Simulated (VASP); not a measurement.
# Cr in VASP: single point with PBE

Aim: the single point of Cr with PBE.

Program: VASP 6.6.1. These are calculated values, not measurements. Logs are shortened: lines on timing, memory, paths and dates and some standing lists are left out, and cuts for length are marked.

## Step 1: The cell of the first run

The cell holds a slab with vacuum, 7 atoms: a = 2.466 Å, b = 2.466 Å, c = 27.082 Å, α = 90.00°, β = 90.00°, γ = 109.47°.

## Step 2: Single point, PBE

The input, INCAR:

```
PREC = Accurate
ENCUT = 520
EDIFF = 1E-7
ISMEAR = 0
SIGMA = 0.1
LREAL = F
LASPH = T
NELM = 100
ALGO = Normal
ISIF = 2
LWAVE = F
LCHARG = F
LDIPOL = T
IDIPOL = 3
DIPOL = 0.5 0.5 0.500
GGA = PE
NBANDS = 51
```

The input, KPOINTS:

```
regular mesh
0
Gamma
  15 15 1
```

The input, POSCAR:

```
Cr
1.0
    2.4662931341      0.0000000000      0.0000000000
   -0.8220977114      2.3252434660      0.0000000000
    0.0000000000      0.0000000000     27.0823194693
Cr
7
Direct
    0.5000000000      0.5000000000      0.2797880704
    0.0000000000      0.0000000000      0.3509093868
    0.5000000000      0.5000000000      0.4256679555
    0.0000000000      0.0000000000      0.4999999885
    0.5000000000      0.5000000000      0.5743320262
    0.0000000000      0.0000000000      0.6490906236
    0.5000000000      0.5000000000      0.7202119490
```

Potentials or basis: VASP PAW PBE potentials, release 64 (Cr_pv).

Command:

```sh
$ cat potpaw_PBE.64/Cr_pv/POTCAR > POTCAR
$ mpirun -np 1 vasp_std > vasp.out
```

OUTCAR:

```text
PREC = Accurate
   ENCUT = 520
   EDIFF = 1E-7
   ISMEAR = 0
   LREAL = F
   LASPH = T
   NELM = 100
   ISIF = 2
   GGA = PE

 ion  position               nearest neighbor table
   1  0.500  0.500  0.280-   2 2.40   2 2.40   2 2.79   2 2.79
   2  0.000  0.000  0.351-   1 2.40   1 2.40   3 2.48   3 2.48   1 2.79   1 2.79   3 2.86   3 2.86

   3  0.500  0.500  0.426-   4 2.47   4 2.47   2 2.48   2 2.48   4 2.85   4 2.85   2 2.86   2 2.86

   4  0.000  0.000  0.500-   3 2.47   3 2.47   5 2.47   5 2.47   3 2.85   3 2.85   5 2.85   5 2.85

   5  0.500  0.500  0.574-   4 2.47   4 2.47   6 2.48   6 2.48   4 2.85   4 2.85   6 2.86   6 2.86

   6  0.000  0.000  0.649-   7 2.40   7 2.40   5 2.48   5 2.48   7 2.79   7 2.79   5 2.86   5 2.86

   7  0.500  0.500  0.720-   6 2.40   6 2.40   6 2.79   6 2.79

  LATTYP: Found a base centered orthorhombic cell.
 ALAT       =     2.8478300097
 B/A-ratio  =     1.4142135624
 C/A-ratio  =     9.5098090044

  Lattice vectors:

 A1 = (   2.4662931341,   0.0000000000,   0.0000000000)
 A2 = (  -0.8220977114,   2.3252434660,   0.0000000000)
 A3 = (   0.0000000000,   0.0000000000,  27.0823194693)

Analysis of symmetry for initial positions (statically):
=====================================================================
 Subroutine PRICEL returns:
 Original cell was already a primitive cell.

 Routine SETGRP: Setting up the symmetry group for a
 base centered orthorhombic supercell.

 Subroutine GETGRP returns: Found  8 space group operations
 (whereof  8 operations were pure point group operations)
 out of a pool of  8 trial point group operations.

The static configuration has the point symmetry D_2h.

Analysis of symmetry for dynamics (positions and initial velocities):
=====================================================================
 Subroutine PRICEL returns:
 Original cell was already a primitive cell.

 Routine SETGRP: Setting up the symmetry group for a
 base centered orthorhombic supercell.

 Subroutine GETGRP returns: Found  8 space group operations
 (whereof  8 operations were pure point group operations)
 out of a pool of  8 trial point group operations.

The dynamic configuration has the point symmetry D_2h.

 Subroutine INISYM returns: Found  8 space group operations
 (whereof  8 operations are pure point group operations),
 and found     1 'primitive' translations

----------------------------------------------------------------------------------------

                                     Primitive cell

  volume of cell :     155.3098

  direct lattice vectors                    reciprocal lattice vectors
     2.466293134  0.000000000  0.000000000     0.405466806  0.143354164  0.000000000
    -0.822097711  2.325243466  0.000000000     0.000000000  0.430062492  0.000000000
     0.000000000  0.000000000 27.082319469     0.000000000  0.000000000  0.036924459

  length of vectors
     2.466293134  2.466293134 27.082319469     0.430062492  0.430062492  0.036924459

  position of ions in fractional coordinates (direct lattice)
     0.500000000  0.500000000  0.279788070
     0.000000000  0.000000000  0.350909387
     0.500000000  0.500000000  0.425667956
     0.000000000  0.000000000  0.499999989
     0.500000000  0.500000000  0.574332026
     0.000000000  0.000000000  0.649090624
     0.500000000  0.500000000  0.720211949

  ion indices of the primitive-cell ions
   primitive index   ion index
                 1           1
                 2           2
                 3           3
                 4           4
                 5           5
                 6           6
                 7           7

----------------------------------------------------------------------------------------

 KPOINTS: regular mesh

Automatic generation of k-mesh.
 Grid dimensions read from file:
 generate k-points for:   15   15    1

 Generating k-lattice:

  Cartesian coordinates                     Fractional coordinates (reciprocal lattice)
     0.027031120  0.009556944  0.000000000     0.066666667  0.000000000  0.000000000
     0.000000000  0.028670833  0.000000000     0.000000000  0.066666667  0.000000000
     0.000000000  0.000000000  0.036924459     0.000000000  0.000000000  1.000000000

  Length of vectors
     0.028670833  0.028670833  0.036924459

  Shift w.r.t. Gamma in fractional coordinates (k-lattice)
     0.000000000  0.000000000  0.000000000

 Subroutine IBZKPT returns following result:
 ===========================================

 Found     64 irreducible k-points:

 Following reciprocal coordinates:
            Coordinates               Weight
  0.000000  0.000000  0.000000      1.000000
  0.066667 -0.000000  0.000000      4.000000
  0.133333  0.000000  0.000000      4.000000
  0.200000  0.000000  0.000000      4.000000
  0.266667  0.000000  0.000000      4.000000
  0.333333 -0.000000  0.000000      4.000000
[... 16 lines left out ...]
  0.133333  0.133333  0.000000      2.000000
  0.200000  0.133333  0.000000      4.000000
 [... further k-points ...]
   k-points           NKPTS =     64   k-points in BZ     NKDIM =     64   number of bands    NBANDS=     51
   number of dos      NEDOS =    301   number of ions     NIONS =      7
   total plane-waves  NPLWV =  68040
   dimension x,y,z NGX =    18 NGY =   18 NGZ =  210
   dimension x,y,z NGXF=    36 NGYF=   36 NGZF=  420
   ions per type =               7
   NGX,Y,Z   is equivalent  to a cutoff of  12.13, 12.13, 12.89 a.u.
   NGXF,Y,Z  is equivalent  to a cutoff of  24.27, 24.27, 25.78 a.u.
 SYSTEM =  unknown system
   PREC   = accura    normal or accurate (medium, high low for compatibility)
   ISTART =      0    job   : 0-new  1-cont  2-samecut
   ICHARG =      2    charge: 1-file 2-atom 10-const
   ISPIN  =      1    spin polarized calculation?
   LNONCOLLINEAR =      F non collinear calculations
   LSORBIT =      F    spin-orbit coupling
   LASPH  =      T    aspherical Exc in radial PAW
   ENCUT  =  520.0 eV  38.22 Ry    6.18 a.u.   4.59  4.59 50.36*2*pi/ulx,y,z
   NELM   =    100;   NELMIN=  2; NELMDL= -5     # of ELM steps
   EDIFF  = 0.1E-06   stopping-criterion for ELM
   LREAL  =      F    real-space projection
   EDIFFG = 0.1E-05   stopping-criterion for IOM
   NSW    =      0    number of steps for IOM
   IBRION =     -1    ionic relax: 0-MD 1-quasi-New 2-CG
   NFREE  =      0    steps in history (QN), initial steepest desc. (CG)
   ISIF   =      2    stress and relaxation
   ISYM   =      2    0-nonsym 1-usesym 2-fastsym
   POTIM  = 0.5000    time-step for ionic-motion
   TEBEG  =    0.0;   TEEND  =   0.0 temperature during run
   PSTRESS=    0.0 pullay stress
   NELECT =      84.0000    total number of electrons
   NUPDOWN=      -1.0000    fix difference up-down
   EMIN   =  10.00;   EMAX   =-10.00  energy-range for DOS
   EFERMI =   0.00;   METHOD = LEGACY
   ISMEAR =     0;   SIGMA  =   0.10  broadening in eV -4-tet -1-fermi 0-gaus
   EFERMI_NEDOS =   21; number of points for ismear=-14 and -15
   IALGO  =     38    algorithm
   IMIX   =      4    mixing-type and parameters
     AMIX     =   0.40;   BMIX     =  1.00
     AMIX_MAG =   1.60;   BMIX_MAG =  1.00
  volume/ion in A,a.u.               =      22.19       149.73
  Fermi-wavevector in a.u.,A,eV,Ry     =   1.333833  2.520580 24.206283  1.779112
  Thomas-Fermi vector in A             =   2.462661
   LORBIT       =      0    0 simple, 1 ext, 2 COOP (PROOUT), +10 PAW based schemes
   GGA     = PE    functional components
   LHFCALC =     F    Hartree Fock is set to
   AEXX    =    0.0000 exact exchange contribution
   IVDW    =     0    specifies the selected vdW correction
   LEPSILON=     F    determine dielectric tensor
   LRPA    =     F    only Hartree local field effects (RPA)
 non-spin polarized calculation
 Gauss-broadening in eV      SIGMA  =   0.10
  energy-cutoff  :      520.00
  volume of cell :      155.31
 maximum number of plane-waves:      4259
   NGX =  9   NGY =  9   NGZ =101

 dipolmoment           0.000000      0.000000     -0.000000 electrons x Angstroem

 number of electron      83.9999990 magnetization

 dipolmoment           0.000000      0.000000      0.000000 electrons x Angstroem

 Free energy of the ion-electron system (eV)
  ---------------------------------------------------
  ext. energy  EPLUGINS =         0.00000000
  ---------------------------------------------------
  free energy    TOTEN  =       -64.30332306 eV

  energy without entropy =      -64.27132086  energy(sigma->0) =      -64.28732196

 E-fermi :   3.5197     XC(G=0):  -7.8779

 val. band max:        3.5128122688   @ k =  -0.0667   0.0667   0.0000
 cond. band min:       3.5233239314   @ k =  -0.3333   0.2667   0.0000
 fundamental gap:      0.0105116626
 Fermi energy:         3.5196874118

 k-point     1 :       0.0000    0.0000    0.0000
  band No.  band energies     occupation
      1     -40.0939      2.00000
      2     -40.0090      2.00000
      3     -39.8584      2.00000
      4     -39.6328      2.00000
      5     -39.4945      2.00000
      6     -39.4716      2.00000
[... 43 lines left out ...]
     50       4.5658      0.00000
     51       4.6143      0.00000

 k-point     2 :       0.0667   -0.0000    0.0000
  band No.  band energies     occupation
      1     -40.0819      2.00000
      2     -40.0011      2.00000
      3     -39.8587      2.00000
      4     -39.6487      2.00000
      5     -39.5036      2.00000
      6     -39.4941      2.00000
[... 43 lines left out ...]
     50       4.4488      0.00000
     51       4.5517      0.00000

 k-point     3 :       0.1333    0.0000    0.0000
  band No.  band energies     occupation
      1     -40.0470      2.00000
      2     -39.9797      2.00000
      3     -39.8629      2.00000
      4     -39.6966      2.00000
      5     -39.5621      2.00000
      6     -39.5380      2.00000
[... 1123 lines left out ...]
     50       4.7155      0.00000
     51       4.7467      0.00000

 k-point    24 :       0.2000    0.1333    0.0000
  band No.  band energies     occupation
      1     -39.9215      2.00000
      2     -39.9165      2.00000
      3     -39.8874      2.00000
      4     -39.8613      2.00000
      5     -39.7698      2.00000
      6     -39.6535      2.00000
[... 43 lines left out ...]
     50       4.8067      0.00000
     51       4.8765      0.00000

 [... further k-points ...]

------------------------ aborting loop because EDIFF is reached ----------------------------------------

 vacuum level on the upper side and lower side of the slab       (xc-potential included)        -0.107        -0.107

  FORCE on cell =-STRESS in cart. coord.  units (eV):
  Direction    XX          YY          ZZ          XY          YZ          ZX
  --------------------------------------------------------------------------------------
  -------------------------------------------------------------------------------------
  Total       -2.0925013     -2.0992054     -0.2055342     -0.0094809      0.0000000      0.0000000
  in kB      -21.5862569    -21.6554156     -2.1202921     -0.0978052      0.0000000      0.0000000
  external PRESSURE =     -15.1206549 kB  Pullay stress =       0.0000000 kB

 VOLUME and BASIS-vectors are now :
 -----------------------------------------------------------------------------
  energy-cutoff  :      520.00
  volume of cell :      155.31
      direct lattice vectors                 reciprocal lattice vectors
     2.466293134  0.000000000  0.000000000     0.405466806  0.143354164  0.000000000
    -0.822097711  2.325243466  0.000000000     0.000000000  0.430062492  0.000000000
     0.000000000  0.000000000 27.082319469     0.000000000  0.000000000  0.036924459

 POSITION                                       TOTAL-FORCE (eV/Angst)
 -----------------------------------------------------------------------------------
      0.82210      1.16262      7.57731        -0.000000      0.000000     -0.000838
      0.00000      0.00000      9.50344        -0.000000     -0.000000      0.021399
      0.82210      1.16262     11.52808        -0.000000      0.000000     -0.002567
      0.00000      0.00000     13.54116        -0.000000      0.000000     -0.000000
      0.82210      1.16262     15.55424        -0.000000     -0.000000      0.002567
      0.00000      0.00000     17.57888         0.000000      0.000000     -0.021399
      0.82210      1.16262     19.50501        -0.000000     -0.000000      0.000838
 -----------------------------------------------------------------------------------
    total drift:                               -0.000000     -0.000000      0.000004

  FREE ENERGIE OF THE ION-ELECTRON SYSTEM (eV)
  ---------------------------------------------------
  free  energy   TOTEN  =       -64.3033230630 eV

  energy  without entropy=      -64.2713208554  energy(sigma->0) =      -64.28732196

 vacuum level on the upper side and lower side of the slab         8.216         8.218
```

It took 13 min on 1 thread of Intel Xeon Platinum 8559C (Emerald Rapids), shared host; peak memory 0.47 GiB.

What came out:

```yaml
Free_energy: -64.3033 eV
Largest_force: 0.021 eV/Å
Band_gap_on_the_k_mesh: zero (band 42 reaches 4.42 eV, above the bottom of band 43 at 2.94 eV)
```

Forces on the atoms (eV/Å):
```
Cr   0.000  0.000 -0.001
Cr   0.000  0.000  0.021
Cr   0.000  0.000 -0.003
Cr   0.000  0.000  0.000
Cr   0.000  0.000  0.003
Cr   0.000  0.000 -0.021
Cr   0.000  0.000  0.001
```

Levels at points of the mesh, in eV from the Fermi level:
```
           k point  band 39  band 40  band 41  band 42  band 43  band 44  band 45  band 46
(0.00, 0.00, 0.00)    -0.89    -0.89    -0.82    -0.53    -0.38     0.04     0.49     0.83
```

Caveat: the run has no spin polarisation. Spin polarisation is off, so any magnetic state and its effect on volume and gap are missing.
